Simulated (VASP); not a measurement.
Set up this calculation in VASP 6.6.1, as the native input.

```yaml
Task: single point
Functional: PBE
Potentials_or_basis: VASP PAW PBE potentials, release 64 (W_sv)
Cutoff: 500 eV
k_mesh: 16 × 16 × 16
Occupations: fermi-dirac, width 0.15 eV
Spin: no spin polarisation
Dipole_correction: no
Further_INCAR_settings: ALGO = Normal; EDIFF = 1e-06; NBANDS = 13
```

The structure of W lies in POSCAR:

```
W
1.0
   -1.5918227067      1.5918227067      1.5918227067
    1.5918227067     -1.5918227067      1.5918227067
    1.5918227067      1.5918227067     -1.5918227067
W
1
Direct
    0.0000000000      0.0000000000      0.0000000000
```

The input as run:

INCAR

```
PREC = Accurate
ENCUT = 500
EDIFF = 1E-6
ISMEAR = -1
SIGMA = 0.15
LREAL = False
LASPH = True
NELM = 120
ALGO = Normal
ISIF = 2
LWAVE = False
LCHARG = True
GGA = PE
LELF = True
LVHAR = True
NBANDS = 13
GGA_COMPAT = False
```

KPOINTS

```
Automatic mesh
0
Gamma
  16 16 16
```

Potentials or basis: VASP PAW PBE potentials, release 64 (W_sv).

Run with:

```bash
$ cat potpaw_PBE.64/W_sv/POTCAR > POTCAR
$ mpirun -np 1 vasp_std > vasp.out
```

Results of the run:

The pressure is 0.4 GPa and the band gap on the k mesh is zero (bands 7 and 8 overlap by 6.24 eV).

Caveat: spin-orbit coupling is left out, which moves the levels of the heavy elements.

Wall time 33 s on 1 thread of Intel Xeon 8259CL (shared host), peak memory 0.15 GiB.
